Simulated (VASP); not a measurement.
# Sb (P-1) in VASP: a series of runs

The runs below take Sb through single point, with PBE0, B3LYP.

Program: VASP 6.6.1. These are calculated values, not measurements. Logs are shortened: lines on timing, memory, paths and dates and some standing lists are left out, and cuts for length are marked.

### 1 The cell of the first run

The typed cell holds 1 atom: a = 3.459 Å, b = 3.554 Å, c = 3.342 Å, α = 58.62°, β = 55.56°, γ = 54.87°.

### 2 Single point, PBE0

POSCAR reads:

```
Sb
1.0
    0.1733647600      2.3885337500      2.4958692300
    2.4173055400      0.0646925500      2.6045414300
    2.3204533900      2.4003538000      0.1615447000
Sb
1
Direct
    0.0000000000      0.0000000000      0.0000000000
```

INCAR.step1 reads:

```
PREC = Accurate ; ENCUT = 400
EDIFF = 1E-5 ; ISMEAR = -1
SIGMA = 0.05 ; LREAL = F
LASPH = T ; NELM = 120
ALGO = Normal ; ISIF = 2
LWAVE = T ; LCHARG = F
GGA = PE ; NBANDS = 14
GGA_COMPAT = F
```

INCAR.step2 reads:

```
PREC = Accurate ; ENCUT = 400
EDIFF = 1E-6 ; ISMEAR = -1
SIGMA = 0.05 ; LREAL = F
LASPH = T ; NELM = 120
ALGO = Normal ; ISIF = 2
LWAVE = F ; LCHARG = F
GGA = PE ; LHFCALC = T
AEXX = 0.25 ; PRECFOCK = Normal
ISTART = 1 ; NBANDS = 14
GGA_COMPAT = F
```

KPOINTS reads:

```
regular mesh
0
Gamma
  6 6 6
```

Potentials or basis: VASP PAW PBE potentials, release 64 (Sb_d_GW).

The run is started by

```
$ cat potpaw_PBE.64/Sb_d_GW/POTCAR > POTCAR
$ cp INCAR.step1 INCAR
$ mpirun -np 1 vasp_std > vasp.out
$ cp INCAR.step2 INCAR
$ mpirun -np 1 vasp_std > vasp.out
```

OUTCAR:

```text
PREC = Accurate
   ENCUT = 400
   EDIFF = 1E-6
   ISMEAR = -1
   LREAL = F
   LASPH = T
   NELM = 120
   ISIF = 2
   GGA = PE
   LHFCALC = T
   AEXX = 0.25
   PRECFOCK = Normal
   ISTART = 1

 ion  position               nearest neighbor table
   1  0.000  0.000  0.000-

  Warning from LATTYP: Got some problem with cell dimensions!
  Tried to take original basis but could not verify dimensions!
  LATTYP: Found a triclinic cell.
 ALAT       =     3.4589755750
 B/A-ratio  =     0.9663262552
 C/A-ratio  =     0.9344475022
 COS(alpha) =     0.0327225582
 COS(beta)  =     0.4374087776
 COS(gamma) =     0.5655612418

  Lattice vectors:

 A1 = (   0.1733647600,   2.3885337500,   2.4958692300)
 A2 = (   2.3204533900,   2.4003538000,   0.1615447000)
 A3 = (  -2.2439407800,   2.3238412000,  -0.1086722000)

Analysis of symmetry for initial positions (statically):
=====================================================================
 Subroutine PRICEL returns:
 Original cell was already a primitive cell.

 Routine SETGRP: Setting up the symmetry group for a
 triclinic supercell.

 Subroutine GETGRP returns: Found  2 space group operations
 (whereof  2 operations were pure point group operations)
 out of a pool of  2 trial point group operations.

The static configuration has the point symmetry S_2 .

Analysis of symmetry for dynamics (positions and initial velocities):
=====================================================================
 Subroutine PRICEL returns:
 Original cell was already a primitive cell.

 Routine SETGRP: Setting up the symmetry group for a
 triclinic supercell.

 Subroutine GETGRP returns: Found  2 space group operations
 (whereof  2 operations were pure point group operations)
 out of a pool of  2 trial point group operations.

The dynamic configuration has the point symmetry S_2 .

 Subroutine INISYM returns: Found  2 space group operations
 (whereof  2 operations are pure point group operations),
 and found     1 'primitive' translations

----------------------------------------------------------------------------------------

                                     Primitive cell

  volume of cell :      26.5282

  direct lattice vectors                    reciprocal lattice vectors
     0.173364760  2.388533750  2.495869230    -0.235273108  0.213102125  0.213066631
     2.417305540  0.064692550  2.604541430     0.211288965 -0.217261020  0.193241382
[... 100 lines left out ...]
   IALGO  =     38    algorithm
   IMIX   =      1    mixing-type and parameters
     AMIX     =   0.40;   BMIX     =  1.00
     AMIX_MAG =   1.60;   BMIX_MAG =  1.00
  volume/ion in A,a.u.               =      26.53       179.02
  Fermi-wavevector in a.u.,A,eV,Ry     =   1.353742  2.558202 24.934288  1.832619
  Thomas-Fermi vector in A             =   2.480972
   LORBIT       =      0    0 simple, 1 ext, 2 COOP (PROOUT), +10 PAW based schemes
   GGA     = PE    functional components
   LHFCALC =     T    Hartree Fock is set to
   PRECFOCK=normal    Normal, Fast or Accurate (Low or Medium for compatibility)
   ENCUT4O =  -1.0   cutoff for four orbital integrals eV
   NKREDX  =     1    reduce k-point grid by
   NKREDY  =     1    reduce k-point grid by
   NKREDZ  =     1    reduce k-point grid by
   AEXX    =    0.2500 exact exchange contribution
   HFSCREEN=    0.0000 screening length (either q_TF or 0.3 A-1)
   HFSCREENC=   0.0000 screening length for correlation (either q_TF or 0.3 A-1)
   ENCUTFOCK=  -1.0 apply spherical cutoff to Coloumb kernel
   IVDW    =     0    specifies the selected vdW correction
   LEPSILON=     F    determine dielectric tensor
   LRPA    =     F    only Hartree local field effects (RPA)
 non-spin polarized calculation
  energy-cutoff  :      400.00
  volume of cell :       26.53
 maximum number of plane-waves:       490
 NGX is ok and might be reduce to    24

 number of electron      14.9999995 magnetization

 Free energy of the ion-electron system (eV)
  ---------------------------------------------------
  ext. energy  EPLUGINS =         0.00000000
  ---------------------------------------------------
  free energy    TOTEN  =        -5.10727018 eV

  energy without entropy =       -5.10656514  energy(sigma->0) =       -5.10691766

 E-fermi :   6.4723     XC(G=0):  -8.4520

 val. band max:        6.1643491943   @ k =  -0.1667  -0.1667   0.3333
 cond. band min:       6.4725966389   @ k =   0.5000   0.1667   0.0000
 fundamental gap:      0.3082474446
 Fermi energy:         6.4722757039

 k-point     1 :       0.0000    0.0000    0.0000
  band No.  band energies     occupation
      1     -25.8998      2.00000
      2     -25.8767      2.00000
      3     -25.8531      2.00000
      4     -25.8194      2.00000
      5     -25.7901      2.00000
      6      -8.6059      2.00000
      7      11.4788      0.00000
      8      12.8787      0.00000
      9      14.2377      0.00000
     10      16.3100      0.00000
     11      17.7627      0.00000
     12      18.3779      0.00000
     13      19.8452      0.00000
     14      20.9460      0.00000
[... 377 lines left out ...]
      1     -25.8650      2.00000
      2     -25.8441      2.00000
      3     -25.8296      2.00000
      4     -25.8019      2.00000
      5     -25.7649      2.00000
      6      -3.6338      2.00000
      7       0.8588      2.00000
      8       7.3590      0.00000
      9       8.5467      0.00000
     10      13.2686      0.00000
     11      17.5790      0.00000
     12      19.4439      0.00000
     13      22.6576      0.00000
     14      24.1070      0.00000

 [... further k-points ...]

------------------------ aborting loop because EDIFF is reached ----------------------------------------

  FORCE on cell =-STRESS in cart. coord.  units (eV):
  Direction    XX          YY          ZZ          XY          YZ          ZX
  --------------------------------------------------------------------------------------
  -------------------------------------------------------------------------------------
  Total        0.4076012     -0.7064962      0.3184914     -0.1110191     -0.0078788     -0.2095035
  in kB       24.6171869    -42.6690303     19.2353753     -6.7050310     -0.4758448    -12.6530176
  external PRESSURE =       0.3945106 kB  Pullay stress =       0.0000000 kB

 VOLUME and BASIS-vectors are now :
 -----------------------------------------------------------------------------
  energy-cutoff  :      400.00
  volume of cell :       26.53
      direct lattice vectors                 reciprocal lattice vectors
     0.173364760  2.388533750  2.495869230    -0.235273108  0.213102125  0.213066631
     2.417305540  0.064692550  2.604541430     0.211288965 -0.217261020  0.193241382
     2.320453390  2.400353800  0.161544700     0.228420051  0.210407962 -0.217225526

 POSITION                                       TOTAL-FORCE (eV/Angst)
 -----------------------------------------------------------------------------------
      0.00000      0.00000      0.00000         0.000000      0.000000     -0.000000
 -----------------------------------------------------------------------------------
    total drift:                                0.000000      0.000002      0.000003

  FREE ENERGIE OF THE ION-ELECTRON SYSTEM (eV)
  ---------------------------------------------------
  free  energy   TOTEN  =        -5.1072701831 eV

  energy  without entropy=       -5.1065651398  energy(sigma->0) =       -5.10691766
```

Run time: 62 min. Hardware: 1 thread of Intel Xeon 6975P-C (Granite Rapids), shared host; peak memory 0.19 GiB.

What came out:

```
Free energy            : -5.1073 eV
Pressure               : 0.0 GPa
Band gap on the k mesh : zero (an odd number of electrons rules out a gap without spin polarisation)
```

Levels at points of the mesh, in eV from the Fermi level:
```tsv
k point	band 3	band 4	band 5	band 6	band 7	band 8	band 9	band 10	band 11	band 12
(0.00, 0.00, 0.00)	-32.33	-32.29	-32.26	-15.08	5.01	6.41	7.77	9.84	11.29	11.91
(0.50, 0.00, 0.00)	-32.30	-32.24	-32.24	-9.95	-7.07	3.17	4.52	8.15	9.84	10.50
(0.00, 0.50, 0.00)	-32.30	-32.26	-32.24	-10.98	-7.28	4.39	5.50	9.41	10.24	11.34
(0.50, 0.50, 0.00)	-32.25	-32.24	-32.23	-9.30	-6.53	1.00	1.89	5.30	6.10	20.59
(0.00, 0.00, 0.50)	-32.29	-32.25	-32.23	-10.12	-7.09	2.93	4.93	7.73	10.22	10.80
(0.50, 0.00, 0.50)	-32.26	-32.25	-32.22	-8.82	-6.12	-1.48	2.41	3.96	6.60	19.61
(0.00, 0.50, 0.50)	-32.26	-32.23	-32.22	-8.10	-5.83	-0.54	0.62	4.38	5.07	18.06
(0.50, 0.50, 0.50)	-32.32	-32.25	-32.24	-11.57	-7.33	5.08	6.11	10.35	10.59	11.58
```

Caveat: the k points lie up to 0.40 Å⁻¹ apart, too coarse for converged energies and pressures of a metal; the PAW data sets were made with another functional, which shifts forces and pressure a little; spin-orbit coupling is left out, which moves the levels of the heavy elements; an odd number of electrons without spin polarisation forces a metal; a magnetic or distorted state may lie lower.

### 3 Single point, B3LYP

This run uses another cell than the first one, of 31.10 Å³/atom.

POSCAR reads:

```
Sb
1.0
    0.7663737813      2.1482969967      2.6903565834
    2.8789851437     -0.2517266853      3.6463555809
    2.3653191929      2.6010422598      0.2992464988
Sb
1
Direct
    0.0000000000      0.0000000000      0.0000000000
```

INCAR.step1 reads:

```
SYSTEM = Sb
ALGO = Normal
EDIFF = 1E-5
ENCUT = 520
GGA = PE
ISIF = 2
ISMEAR = -1
LASPH = .True.
LREAL = .False.
LWAVE = .True.
NBANDS = 8
NELM = 80
PREC = Accurate
SIGMA = 0.05
```

INCAR.step2 reads:

```
SYSTEM = Sb
AEXX = 0.2
AGGAC = 0.81
AGGAX = 0.72
ALDAC = 0.19
ALGO = Normal
EDIFF = 1E-6
ENCUT = 520
GGA = B3
ISIF = 2
ISMEAR = -1
ISTART = 1
LASPH = .True.
LCHARG = .True.
LELF = .True.
LHFCALC = .True.
LREAL = .False.
LVHAR = .True.
LWAVE = .False.
NBANDS = 8
NELM = 80
PREC = Accurate
PRECFOCK = Normal
SIGMA = 0.05
```

KPOINTS reads:

```
k-points
0
Gamma
  5 5 5
  0 0 0
```

Potentials or basis: VASP PAW PBE potentials, release 64 (Sb).

The run is started by

```
$ cat potpaw_PBE.64/Sb/POTCAR > POTCAR
$ cp INCAR.step1 INCAR
$ mpirun -np 1 vasp_std > vasp.out
$ cp INCAR.step2 INCAR
$ mpirun -np 1 vasp_std > vasp.out
```

OUTCAR:

```text
SYSTEM = Sb
   AEXX = 0.2
   EDIFF = 1E-6
   ENCUT = 520
   GGA = B3
   ISIF = 2
   ISMEAR = -1
   ISTART = 1
   LASPH = .True.
   LHFCALC = .True.
   LREAL = .False.
   NELM = 80
   PREC = Accurate
   PRECFOCK = Normal

 ion  position               nearest neighbor table
   1  0.000  0.000  0.000-

  Warning from LATTYP: Got some problem with cell dimensions!
  Tried to take original basis but could not verify dimensions!
  LATTYP: Found a triclinic cell.
 ALAT       =     3.5271131687
 B/A-ratio  =     0.8255687286
 C/A-ratio  =     0.9461677003
 COS(alpha) =     0.0005610473
 COS(beta)  =     0.0819768796
 COS(gamma) =     0.4123376054

  Lattice vectors:

 A1 = (  -0.7663737813,  -2.1482969967,  -2.6903565834)
 A2 = (   1.5989454116,   0.4527452631,  -2.3911100846)
 A3 = (   2.1126113624,  -2.4000236820,   0.9559989975)

Analysis of symmetry for initial positions (statically):
=====================================================================
 Subroutine PRICEL returns:
 Original cell was already a primitive cell.

 Routine SETGRP: Setting up the symmetry group for a
 triclinic supercell.

 Subroutine GETGRP returns: Found  2 space group operations
 (whereof  2 operations were pure point group operations)
 out of a pool of  2 trial point group operations.

The static configuration has the point symmetry S_2 .

Analysis of symmetry for dynamics (positions and initial velocities):
=====================================================================
 Subroutine PRICEL returns:
 Original cell was already a primitive cell.

 Routine SETGRP: Setting up the symmetry group for a
 triclinic supercell.

 Subroutine GETGRP returns: Found  2 space group operations
 (whereof  2 operations were pure point group operations)
 out of a pool of  2 trial point group operations.

The dynamic configuration has the point symmetry S_2 .

 Subroutine INISYM returns: Found  2 space group operations
 (whereof  2 operations are pure point group operations),
 and found     1 'primitive' translations

----------------------------------------------------------------------------------------

                                     Primitive cell

  volume of cell :      31.0998

  direct lattice vectors                    reciprocal lattice vectors
     0.766373781  2.148296997  2.690356583    -0.307386535  0.249624559  0.259930336
     2.878985144 -0.251726685  3.646355581     0.204337813 -0.197243119  0.099294517
     2.365319193  2.601042260  0.299246499     0.273657549  0.159198087 -0.205076437

  length of vectors
     3.527113169  4.652722945  3.528413835     0.473669380  0.300862412  0.377211917

  position of ions in fractional coordinates (direct lattice)
     0.000000000  0.000000000  0.000000000

  ion indices of the primitive-cell ions
   primitive index   ion index
                 1           1

----------------------------------------------------------------------------------------

 KPOINTS: k-points
[... 29 lines left out ...]
  0.200000  0.200000 -0.000000      2.000000
  0.400000  0.200000 -0.000000      2.000000
[... 16 lines left out ...]
 -0.200000  0.200000  0.200000      2.000000
 -0.000000  0.400000  0.200000      2.000000
 [... further k-points ...]
   k-points           NKPTS =     63   k-points in BZ     NKDIM =    125   number of bands    NBANDS=      8
   number of dos      NEDOS =    301   number of ions     NIONS =      1
   total plane-waves  NPLWV =  28224
   dimension x,y,z NGX =    28 NGY =   36 NGZ =   28
   dimension x,y,z NGXF=    56 NGYF=   72 NGZF=   56
   ions per type =               1
   NGX,Y,Z   is equivalent  to a cutoff of  13.20, 12.86, 13.19 a.u.
   NGXF,Y,Z  is equivalent  to a cutoff of  26.39, 25.73, 26.39 a.u.
 SYSTEM =  Sb
   PREC   = accura    normal or accurate (medium, high low for compatibility)
   ISTART =      1    job   : 0-new  1-cont  2-samecut
   ICHARG =      0    charge: 1-file 2-atom 10-const
   ISPIN  =      1    spin polarized calculation?
   LNONCOLLINEAR =      F non collinear calculations
   LSORBIT =      F    spin-orbit coupling
   LASPH  =      T    aspherical Exc in radial PAW
   ENCUT  =  520.0 eV  38.22 Ry    6.18 a.u.   6.56  8.65  6.56*2*pi/ulx,y,z
   NELM   =     80;   NELMIN=  2; NELMDL=  0     # of ELM steps
   EDIFF  = 0.1E-05   stopping-criterion for ELM
   LREAL  =      F    real-space projection
   EDIFFG = 0.1E-04   stopping-criterion for IOM
   NSW    =      0    number of steps for IOM
   IBRION =     -1    ionic relax: 0-MD 1-quasi-New 2-CG
   NFREE  =      0    steps in history (QN), initial steepest desc. (CG)
   ISIF   =      2    stress and relaxation
   ISYM   =      3    0-nonsym 1-usesym 2-fastsym
   POTIM  = 0.5000    time-step for ionic-motion
   TEBEG  =    0.0;   TEEND  =   0.0 temperature during run
   PSTRESS=    0.0 pullay stress
   NELECT =       5.0000    total number of electrons
   NUPDOWN=      -1.0000    fix difference up-down
   EMIN   =  10.00;   EMAX   =-10.00  energy-range for DOS
   EFERMI =   0.00;   METHOD = LEGACY
   ISMEAR =    -1;   SIGMA  =   0.05  broadening in eV -4-tet -1-fermi 0-gaus
   EFERMI_NEDOS =   21; number of points for ismear=-14 and -15
   IALGO  =     38    algorithm
   IMIX   =      1    mixing-type and parameters
     AMIX     =   0.40;   BMIX     =  1.00
     AMIX_MAG =   1.60;   BMIX_MAG =  1.00
  volume/ion in A,a.u.               =      31.10       209.87
  Fermi-wavevector in a.u.,A,eV,Ry     =   0.890183  1.682201 10.781596  0.792425
  Thomas-Fermi vector in A             =   2.011840
   LORBIT       =      0    0 simple, 1 ext, 2 COOP (PROOUT), +10 PAW based schemes
   GGA     = B3    functional components
   LHFCALC =     T    Hartree Fock is set to
   PRECFOCK=normal    Normal, Fast or Accurate (Low or Medium for compatibility)
   ENCUT4O =  -1.0   cutoff for four orbital integrals eV
   NKREDX  =     1    reduce k-point grid by
   NKREDY  =     1    reduce k-point grid by
   NKREDZ  =     1    reduce k-point grid by
   AEXX    =    0.2000 exact exchange contribution
   HFSCREEN=    0.0000 screening length (either q_TF or 0.3 A-1)
   HFSCREENC=   0.0000 screening length for correlation (either q_TF or 0.3 A-1)
   ENCUTFOCK=  -1.0 apply spherical cutoff to Coloumb kernel
   IVDW    =     0    specifies the selected vdW correction
   LEPSILON=     F    determine dielectric tensor
   LRPA    =     F    only Hartree local field effects (RPA)
 non-spin polarized calculation
  energy-cutoff  :      520.00
  volume of cell :       31.10
 maximum number of plane-waves:       854
 NGX is ok and might be reduce to    28

 number of electron       5.0000000 magnetization

 Free energy of the ion-electron system (eV)
  ---------------------------------------------------
  ext. energy  EPLUGINS =         0.00000000
  ---------------------------------------------------
  free energy    TOTEN  =        -4.37993790 eV

  energy without entropy =       -4.37887365  energy(sigma->0) =       -4.37940578

 E-fermi :   6.5274     XC(G=0):  -7.4679

 val. band max:        6.4671450135   @ k =   0.2000  -0.4000   0.2000
 cond. band min:       7.2182293421   @ k =   0.4000   0.2000   0.4000
 fundamental gap:      0.7510843286
 Fermi energy:         6.5273709929

 k-point     1 :       0.0000    0.0000    0.0000
  band No.  band energies     occupation
      1      -6.9091      2.00000
      2       8.7898      0.00000
      3       9.6727      0.00000
      4      13.4557      0.00000
      5      14.4047      0.00000
      6      14.7891      0.00000
      7      19.6215      0.00000
      8      20.9300      0.00000
[... 243 lines left out ...]
 k-point    24 :      -0.0000    0.4000    0.2000
  band No.  band energies     occupation
      1      -4.4444      2.00000
      2       2.1370      2.00000
      3       9.6287      0.00000
      4      10.7631      0.00000
      5      16.7234      0.00000
      6      17.1358      0.00000
      7      18.5647      0.00000
      8      19.0131      0.00000

 [... further k-points ...]

------------------------ aborting loop because EDIFF is reached ----------------------------------------

  FORCE on cell =-STRESS in cart. coord.  units (eV):
  Direction    XX          YY          ZZ          XY          YZ          ZX
  --------------------------------------------------------------------------------------
  -------------------------------------------------------------------------------------
  Total       -0.0825089     -0.0733014     -0.0983079     -0.0053401      0.0057984      0.0316999
  in kB       -4.2506375     -3.7762913     -5.0645608     -0.2751052      0.2987200      1.6330952
  external PRESSURE =      -4.3638299 kB  Pullay stress =       0.0000000 kB

 VOLUME and BASIS-vectors are now :
 -----------------------------------------------------------------------------
  energy-cutoff  :      520.00
  volume of cell :       31.10
      direct lattice vectors                 reciprocal lattice vectors
     0.766373781  2.148296997  2.690356583    -0.307386535  0.249624559  0.259930336
     2.878985144 -0.251726685  3.646355581     0.204337813 -0.197243119  0.099294517
     2.365319193  2.601042260  0.299246499     0.273657549  0.159198087 -0.205076437

 POSITION                                       TOTAL-FORCE (eV/Angst)
 -----------------------------------------------------------------------------------
      0.00000      0.00000      0.00000         0.000000     -0.000000      0.000000
 -----------------------------------------------------------------------------------
    total drift:                                0.000000      0.000000      0.000000

  FREE ENERGIE OF THE ION-ELECTRON SYSTEM (eV)
  ---------------------------------------------------
  free  energy   TOTEN  =        -4.3799379009 eV

  energy  without entropy=       -4.3788736528  energy(sigma->0) =       -4.37940578
```

Wall time 21 min (1 thread of Intel Xeon Platinum 8375C at 2.90GHz (Ice Lake), shared host); peak memory 0.18 GiB.

What came out:

```yaml
Free_energy: -4.3799 eV
Pressure: -0.4 GPa
Band_gap_on_the_k_mesh: zero (an odd number of electrons rules out a gap without spin polarisation)
```

Caveat: the k points lie up to 0.47 Å⁻¹ apart, too coarse for converged energies and pressures of a metal; the PAW data sets were made with another functional, which shifts forces and pressure a little; spin-orbit coupling is left out, which moves the levels of the heavy elements; an odd number of electrons without spin polarisation forces a metal; a magnetic or distorted state may lie lower.

The gap in the log of VASP goes by the Fermi energy; the results here count the filled bands.